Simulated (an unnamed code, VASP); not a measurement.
# One calculation of Al3GaN4, two programs

File INCAR:

```
ALGO = Normal
EDIFF = 1E-6
ENCUT = 520
GGA = PE
ISIF = 2
ISMEAR = 0
ISPIN = 2
LASPH = True
LCHARG = False
LORBIT = 11
LREAL = False
LWAVE = False
MAGMOM = 0 0 0 0 1 1 1 1
NBANDS = 35
NELM = 150
PREC = Accurate
SIGMA = 0.1
```

Contents of KPOINTS:

```
k-points
0
Gamma
  6 6 6
```

Contents of POSCAR:

```
Al3GaN4
1.0
   -2.3703821800      2.3703821800      4.7407643700
    2.3703821800     -2.3703821800      4.7407643700
    2.3703821800      2.3703821800     -4.7407643700
Al Ga N
3 1 4
Direct
    0.0000000000      0.0000000000      0.0000000000
    0.2500000000      0.7500000000      0.5000000000
    0.7500000000      0.2500000000      0.5000000000
    0.5000000000      0.5000000000      0.0000000000
    0.7500000000      0.7500000000      0.0000000000
    0.2500000000      0.2500000000      0.0000000000
    0.5000000000      0.0000000000      0.5000000000
    0.0000000000      0.5000000000      0.5000000000
```

Input for the unnamed code:

```yaml
crystal:
  lattice:
    - [-2.37038218, 2.37038218, 4.74076437]
    - [2.37038218, -2.37038218, 4.74076437]
    - [2.37038218, 2.37038218, -4.74076437]
  atoms:
    - { symbol: Al, position: [0.0, 0.0, 0.0] }
    - { symbol: Al, position: [0.25, 0.75, 0.5] }
    - { symbol: Al, position: [0.75, 0.25, 0.5] }
    - { symbol: Ga, position: [0.5, 0.5, 0.0] }
    - { symbol: "N", position: [0.75, 0.75, 0.0], spin: 1.0 }
    - { symbol: "N", position: [0.25, 0.25, 0.0], spin: 1.0 }
    - { symbol: "N", position: [0.5, 0.0, 0.5], spin: 1.0 }
    - { symbol: "N", position: [0.0, 0.5, 0.5], spin: 1.0 }
basis:
  ecutwfc: 420
kpoints:
  mp_grid: { grid: [6, 6, 6] }
hamiltonian:
  xc: pbe
scf:
  occupations: { method: gaussian, width: 0.1 }
  lower_state_search: "off"
output:
  forces: true
  stress: true
  eigenvalues: true
  populations: true
magnetization:
  spin_polarized: true
```

Alike in both runs: task single point; functional PBE; k mesh 6 × 6 × 6; occupations gaussian, width 0.1 eV; collinear spin.

|  | VASP | unnamed code |
| --- | --- | --- |
| version | VASP 6.6.1 | unnamed code |
| potentials or method | VASP PAW PBE potentials, release 64 (Al, Ga_d, N), cutoff 520 eV | scalar-relativistic, plane waves, PAW |
| valence electrons in the cell | 42 | 42 |

```tsv
	VASP	unnamed code	unnamed code less VASP
gap on the k mesh at the Fermi level (eV)	none	none	-
rms of the force components (eV/Å)	0.118	0.116	-0.0026
net moment per atom (μB)	0.00	0.00	0.000
```

Atom by atom the forces differ by 0.003 eV/Å (rms over components). A gap of «none» marks a metal or a gap that the smearing closes. The unnamed code's warnings: seeded moment not kept.

Run times:

|  | unnamed code | VASP |
| --- | --- | --- |
| wall time | 25 s | not given |
| run on | 1 thread | 1 core |
| processor | Intel Xeon at 2.7 GHz | AMD EPYC 7R43 (Zen 3) |
| launch command | `dft run input.yaml --threads 1 --pin off --max-ram 2560MiB --backend cpu --events-out ev --progress --plain --runs-dir out` | `mpirun -np 1 vasp_std > vasp.out` |

Each run was timed once on a shared host, so it is rough. A run may also have computed things that aren't shown. The unnamed code was a development build. These times show the scale of the cost.
